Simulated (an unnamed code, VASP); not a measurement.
**Li2S in VASP and in the unnamed code**

```
CELL_PARAMETERS angstrom
0.00000 2.84529 2.84529
2.84529 0.00000 2.84529
2.84529 2.84529 0.00000
ATOMIC_POSITIONS crystal
S 0.00000 0.00000 0.00000
Li 0.25000 0.25000 0.25000
Li 0.75000 0.75000 0.75000
```

Alike in both runs: task single point; functional LDA; k mesh 6 × 6 × 6; no spin polarisation.

|  | VASP | unnamed code |
| --- | --- | --- |
| version | VASP 6.6.1 | unnamed code |
| potentials or method | VASP PAW LDA potentials, release 64 (S, Li_sv) | plane waves, PAW |
| plane-wave cutoff (eV) | 750 | 420 |
| occupations | gaussian, width 0.01 eV | fixed |
| valence electrons in the cell | 12 | 12 |

|  | VASP | unnamed code | unnamed code less VASP |
| --- | --- | --- | --- |
| gap on the k mesh at the Fermi level (eV) | 3.17 | 3.17 | -0.001 |

LDA's correlation is that of Perdew and Zunger in VASP and of Perdew and Wang (1992) in the unnamed code.

Time and hardware:

|  | VASP | unnamed code |
| --- | --- | --- |
| wall time | not given | 2.5 s |
| run on | 1 core | 4 threads |
| processor | Intel Xeon 8259CL | Arm Neoverse V1 |
| launch command | `mpirun -np 1 vasp_std > vasp.out` | `dft run input.yaml --threads 4 --pin off --max-ram 3686MiB --backend cpu --events-out ev --progress --plain --runs-dir out` |

Each run was timed once on a host shared with other jobs, which can slow it. A run may also have computed things that aren't shown. The unnamed code was a development build. These times show the scale of the cost.
